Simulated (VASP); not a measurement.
# Rh (Fm-3m) in VASP: further runs

Runs on Rh. Level: PBE. Tasks: single point.

Everything below comes from runs of VASP 6.6.1. Logs are shortened: lines on timing, memory, paths and dates and some standing lists are left out, and cuts for length are marked.

**1. The cell of the first run**

Symmetry: Fm-3m, No. 225, cubic system. The conventional cell has a = 3.830 Å, b = 3.830 Å, c = 3.830 Å, α = 90.00°, β = 90.00°, γ = 90.00°. Rh (site symmetry m-3m) has 12 Rh at 2.71 Å within 3.6 Å.

**2. Single point, PBE**

Input file INCAR:

```
SYSTEM = Rh
PREC = Accurate
ENCUT = 500
EDIFF = 1E-6
ISMEAR = 0
SIGMA = 0.1
LREAL = .FALSE.
LASPH = .TRUE.
NELM = 120
ALGO = Normal
ISIF = 2
LWAVE = .FALSE.
LCHARG = .FALSE.
GGA = PE
NBANDS = 14
GGA_COMPAT = .FALSE.
```

Input file KPOINTS:

```
regular mesh
0
G
  18 18 18
  0 0 0
```

Input file POSCAR:

```
Rh
1.0
    0.0000000000      1.9149195531      1.9149195531
    1.9149195531      0.0000000000      1.9149195531
    1.9149195531      1.9149195531      0.0000000000
Rh
1
Direct
    0.0000000000      0.0000000000      0.0000000000
```

Potentials or basis: VASP PAW PBE potentials, release 64 (Rh_pv).

The run is started by

```console
cat potpaw_PBE.64/Rh_pv/POTCAR > POTCAR
mpirun -np 1 vasp_std > vasp.out
```

OUTCAR:

```text
SYSTEM = Rh
   PREC = Accurate
   ENCUT = 500
   EDIFF = 1E-6
   ISMEAR = 0
   LREAL = .FALSE.
   LASPH = .TRUE.
   NELM = 120
   ISIF = 2
   GGA = PE

 ion  position               nearest neighbor table
   1  0.000  0.000  0.000-

  LATTYP: Found a face centered cubic cell.
 ALAT       =     3.8298391062

  Lattice vectors:

 A1 = (   0.0000000000,   1.9149195531,   1.9149195531)
 A2 = (   1.9149195531,   0.0000000000,   1.9149195531)
 A3 = (   1.9149195531,   1.9149195531,   0.0000000000)

Analysis of symmetry for initial positions (statically):
=====================================================================
 Subroutine PRICEL returns:
 Original cell was already a primitive cell.

 Routine SETGRP: Setting up the symmetry group for a
 face centered cubic supercell.

 Subroutine GETGRP returns: Found 48 space group operations
 (whereof 48 operations were pure point group operations)
 out of a pool of 48 trial point group operations.

The static configuration has the point symmetry O_h .

Analysis of symmetry for dynamics (positions and initial velocities):
=====================================================================
 Subroutine PRICEL returns:
 Original cell was already a primitive cell.

 Routine SETGRP: Setting up the symmetry group for a
 face centered cubic supercell.

 Subroutine GETGRP returns: Found 48 space group operations
 (whereof 48 operations were pure point group operations)
 out of a pool of 48 trial point group operations.

The dynamic configuration has the point symmetry O_h .

 Subroutine INISYM returns: Found 48 space group operations
 (whereof 48 operations are pure point group operations),
 and found     1 'primitive' translations

----------------------------------------------------------------------------------------

                                     Primitive cell

  volume of cell :      14.0437

  direct lattice vectors                    reciprocal lattice vectors
     0.000000000  1.914919553  1.914919553    -0.261107575  0.261107575  0.261107575
     1.914919553  0.000000000  1.914919553     0.261107575 -0.261107575  0.261107575
     1.914919553  1.914919553  0.000000000     0.261107575  0.261107575 -0.261107575

  length of vectors
     2.708105203  2.708105203  2.708105203     0.452251585  0.452251585  0.452251585

  position of ions in fractional coordinates (direct lattice)
     0.000000000  0.000000000  0.000000000

  ion indices of the primitive-cell ions
   primitive index   ion index
                 1           1

----------------------------------------------------------------------------------------

 KPOINTS: regular mesh

Automatic generation of k-mesh.
 Grid dimensions read from file:
 generate k-points for:   18   18   18

 Generating k-lattice:

  Cartesian coordinates                     Fractional coordinates (reciprocal lattice)
    -0.014505976  0.014505976  0.014505976     0.055555556  0.000000000  0.000000000
     0.014505976 -0.014505976  0.014505976     0.000000000  0.055555556  0.000000000
     0.014505976  0.014505976 -0.014505976     0.000000000  0.000000000  0.055555556

  Length of vectors
     0.025125088  0.025125088  0.025125088

  Shift w.r.t. Gamma in fractional coordinates (k-lattice)
     0.000000000  0.000000000  0.000000000

 Subroutine IBZKPT returns following result:
 ===========================================

 Found    195 irreducible k-points:

 Following reciprocal coordinates:
            Coordinates               Weight
  0.000000  0.000000  0.000000      1.000000
  0.055556  0.000000  0.000000      8.000000
  0.111111  0.000000  0.000000      8.000000
  0.166667  0.000000  0.000000      8.000000
  0.222222  0.000000  0.000000      8.000000
  0.277778  0.000000  0.000000      8.000000
[... 16 lines left out ...]
 -0.277778  0.055556  0.000000     24.000000
 -0.222222  0.055556  0.000000     24.000000
 [... further k-points ...]
   k-points           NKPTS =    195   k-points in BZ     NKDIM =    195   number of bands    NBANDS=     14
   number of dos      NEDOS =    301   number of ions     NIONS =      1
   total plane-waves  NPLWV =   8000
   dimension x,y,z NGX =    20 NGY =   20 NGZ =   20
   dimension x,y,z NGXF=    40 NGYF=   40 NGZF=   40
   ions per type =               1
   NGX,Y,Z   is equivalent  to a cutoff of  12.28, 12.28, 12.28 a.u.
   NGXF,Y,Z  is equivalent  to a cutoff of  24.56, 24.56, 24.56 a.u.
 SYSTEM =  Rh
   PREC   = accura    normal or accurate (medium, high low for compatibility)
   ISTART =      0    job   : 0-new  1-cont  2-samecut
   ICHARG =      2    charge: 1-file 2-atom 10-const
   ISPIN  =      1    spin polarized calculation?
   LNONCOLLINEAR =      F non collinear calculations
   LSORBIT =      F    spin-orbit coupling
   LASPH  =      T    aspherical Exc in radial PAW
   ENCUT  =  500.0 eV  36.75 Ry    6.06 a.u.   4.94  4.94  4.94*2*pi/ulx,y,z
   NELM   =    120;   NELMIN=  2; NELMDL= -5     # of ELM steps
   EDIFF  = 0.1E-05   stopping-criterion for ELM
   LREAL  =      F    real-space projection
   EDIFFG = 0.1E-04   stopping-criterion for IOM
   NSW    =      0    number of steps for IOM
   IBRION =     -1    ionic relax: 0-MD 1-quasi-New 2-CG
   NFREE  =      0    steps in history (QN), initial steepest desc. (CG)
   ISIF   =      2    stress and relaxation
   ISYM   =      2    0-nonsym 1-usesym 2-fastsym
   POTIM  = 0.5000    time-step for ionic-motion
   TEBEG  =    0.0;   TEEND  =   0.0 temperature during run
   PSTRESS=    0.0 pullay stress
   NELECT =      15.0000    total number of electrons
   NUPDOWN=      -1.0000    fix difference up-down
   EMIN   =  10.00;   EMAX   =-10.00  energy-range for DOS
   EFERMI =   0.00;   METHOD = LEGACY
   ISMEAR =     0;   SIGMA  =   0.10  broadening in eV -4-tet -1-fermi 0-gaus
   EFERMI_NEDOS =   21; number of points for ismear=-14 and -15
   IALGO  =     38    algorithm
   IMIX   =      4    mixing-type and parameters
     AMIX     =   0.40;   BMIX     =  1.00
     AMIX_MAG =   1.60;   BMIX_MAG =  1.00
  volume/ion in A,a.u.               =      14.04        94.77
  Fermi-wavevector in a.u.,A,eV,Ry     =   1.673445  3.162352 38.101992  2.800417
  Thomas-Fermi vector in A             =   2.758415
   LORBIT       =      0    0 simple, 1 ext, 2 COOP (PROOUT), +10 PAW based schemes
   GGA     = PE    functional components
   LHFCALC =     F    Hartree Fock is set to
   AEXX    =    0.0000 exact exchange contribution
   IVDW    =     0    specifies the selected vdW correction
   LEPSILON=     F    determine dielectric tensor
   LRPA    =     F    only Hartree local field effects (RPA)
 non-spin polarized calculation
 Gauss-broadening in eV      SIGMA  =   0.10
  energy-cutoff  :      500.00
  volume of cell :       14.04
 maximum number of plane-waves:       368
   NGX =  9   NGY =  9   NGZ =  9

 number of electron      15.0000003 magnetization

 Free energy of the ion-electron system (eV)
  ---------------------------------------------------
  ext. energy  EPLUGINS =         0.00000000
  ---------------------------------------------------
  free energy    TOTEN  =        -7.26166057 eV

  energy without entropy =       -7.25449781  energy(sigma->0) =       -7.25807919

 E-fermi :  11.5202     XC(G=0): -13.8959

 val. band max:       11.5200084869   @ k =   0.5000   0.3889   0.0556
 cond. band min:      11.5281430750   @ k =  -0.4444   0.3333   0.1667
 fundamental gap:      0.0081345880
 Fermi energy:        11.5202000448

 k-point     1 :       0.0000    0.0000    0.0000
  band No.  band energies     occupation
      1     -34.8307      2.00000
      2     -34.8307      2.00000
      3     -34.8307      2.00000
      4       3.7152      2.00000
      5       8.5370      2.00000
      6       8.5370      2.00000
      7       8.5370      2.00000
      8      10.5527      2.00000
      9      10.5527      2.00000
     10      27.5275      0.00000
     11      32.1003      0.00000
     12      32.8678      0.00000
     13      32.8678      0.00000
     14      32.8678      0.00000

 k-point     2 :       0.0556    0.0000    0.0000
  band No.  band energies     occupation
      1     -34.8519      2.00000
      2     -34.8336      2.00000
      3     -34.8336      2.00000
      4       3.8375      2.00000
      5       8.4836      2.00000
      6       8.5845      2.00000
      7       8.5845      2.00000
      8      10.5264      2.00000
      9      10.5264      2.00000
     10      27.7012      0.00000
     11      32.0915      0.00000
     12      32.1763      0.00000
     13      33.0430      0.00000
     14      33.0430      0.00000

 k-point     3 :       0.1111    0.0000    0.0000
  band No.  band energies     occupation
      1     -34.9126      2.00000
      2     -34.8419      2.00000
      3     -34.8419      2.00000
      4       4.1885      2.00000
      5       8.3497      2.00000
      6       8.7084      2.00000
      7       8.7084      2.00000
      8      10.4698      2.00000
      9      10.4698      2.00000
     10      28.1614      0.00000
     11      30.7135      0.00000
     12      32.1019      0.00000
     13      33.5507      0.00000
     14      33.5507      0.00000

 k-point     4 :       0.1667    0.0000    0.0000
  band No.  band energies     occupation
      1     -35.0050      2.00000
      2     -34.8545      2.00000
      3     -34.8545      2.00000
      4       4.7111      2.00000
      5       8.2189      2.00000
      6       8.8471      2.00000
      7       8.8471      2.00000
      8      10.4540      2.00000
      9      10.4540      2.00000
     10      28.6272      0.00000
     11      29.1754      0.00000
     12      32.1006      0.00000
     13      34.3344      0.00000
     14      34.3344      0.00000

 k-point     5 :       0.2222    0.0000    0.0000
  band No.  band energies     occupation
      1     -35.1171      2.00000
      2     -34.8700      2.00000
      3     -34.8700      2.00000
      4       5.2678      2.00000
      5       8.2548      2.00000
      6       8.9053      2.00000
      7       8.9053      2.00000
      8      10.5807      2.00000
      9      10.5807      2.00000
     10      27.3271      0.00000
     11      29.0869      0.00000
[... 276 lines left out ...]
 k-point    22 :      -0.3333    0.0556    0.0000
  band No.  band energies     occupation
      1     -35.3733      2.00000
      2     -34.9286      2.00000
      3     -34.9014      2.00000
      4       5.8091      2.00000
      5       8.6238      2.00000
      6       8.7267      2.00000
      7       9.6630      2.00000
      8      11.1818      2.00000
      9      11.9892      0.00000
     10      23.1871      0.00000
     11      28.0607      0.00000
     12      32.1001      0.00000
     13      33.0668      0.00000
     14      35.0523      0.00000

 k-point    23 :      -0.2778    0.0556    0.0000
  band No.  band energies     occupation
      1     -35.2722      2.00000
      2     -34.9148      2.00000
      3     -34.8851      2.00000
      4       5.7921      2.00000
      5       8.6663      2.00000
      6       8.8668      2.00000
      7       8.8773      2.00000
      8      10.7307      2.00000
      9      11.4644      1.57026
     10      25.0398      0.00000
     11      28.6999      0.00000
     12      32.1003      0.00000
     13      33.8761      0.00000
     14      36.4366      0.00000

 k-point    24 :      -0.2222    0.0556    0.0000
  band No.  band energies     occupation
      1     -35.1586      2.00000
      2     -34.8979      2.00000
      3     -34.8684      2.00000
      4       5.5245      2.00000
      5       8.2037      2.00000
      6       8.9166      2.00000
      7       8.9677      2.00000
      8      10.3709      2.00000
      9      11.0281      2.00000
     10      26.8273      0.00000
     11      29.1382      0.00000
     12      32.1004      0.00000
     13      34.1739      0.00000
     14      36.0390      0.00000

 [... further k-points ...]

------------------------ aborting loop because EDIFF is reached ----------------------------------------

  FORCE on cell =-STRESS in cart. coord.  units (eV):
  Direction    XX          YY          ZZ          XY          YZ          ZX
  --------------------------------------------------------------------------------------
  -------------------------------------------------------------------------------------
  Total        0.0087320      0.0087320      0.0087320      0.0000000      0.0000000      0.0000000
  in kB        0.9961960      0.9961960      0.9961960      0.0000000      0.0000000      0.0000000
  external PRESSURE =       0.9961960 kB  Pullay stress =       0.0000000 kB

 VOLUME and BASIS-vectors are now :
 -----------------------------------------------------------------------------
  energy-cutoff  :      500.00
  volume of cell :       14.04
      direct lattice vectors                 reciprocal lattice vectors
     0.000000000  1.914919553  1.914919553    -0.261107575  0.261107575  0.261107575
     1.914919553  0.000000000  1.914919553     0.261107575 -0.261107575  0.261107575
     1.914919553  1.914919553  0.000000000     0.261107575  0.261107575 -0.261107575

 POSITION                                       TOTAL-FORCE (eV/Angst)
 -----------------------------------------------------------------------------------
      0.00000      0.00000      0.00000        -0.000000      0.000000      0.000000
 -----------------------------------------------------------------------------------
    total drift:                                0.000000      0.000000      0.000000

  FREE ENERGIE OF THE ION-ELECTRON SYSTEM (eV)
  ---------------------------------------------------
  free  energy   TOTEN  =        -7.2616605696 eV

  energy  without entropy=       -7.2544978110  energy(sigma->0) =       -7.25807919
```

It took 25 s on 1 thread of Intel Xeon (Emerald Rapids), shared host; peak memory 0.15 GiB.

Results:

- Free energy: -7.2617 eV
- Pressure: 0.1 GPa
- Band gap on the k mesh: zero (an odd number of electrons rules out a gap without spin polarisation)

[end of part 1 of 2]

The gap in the log of VASP goes by the Fermi energy; the results here count the filled bands.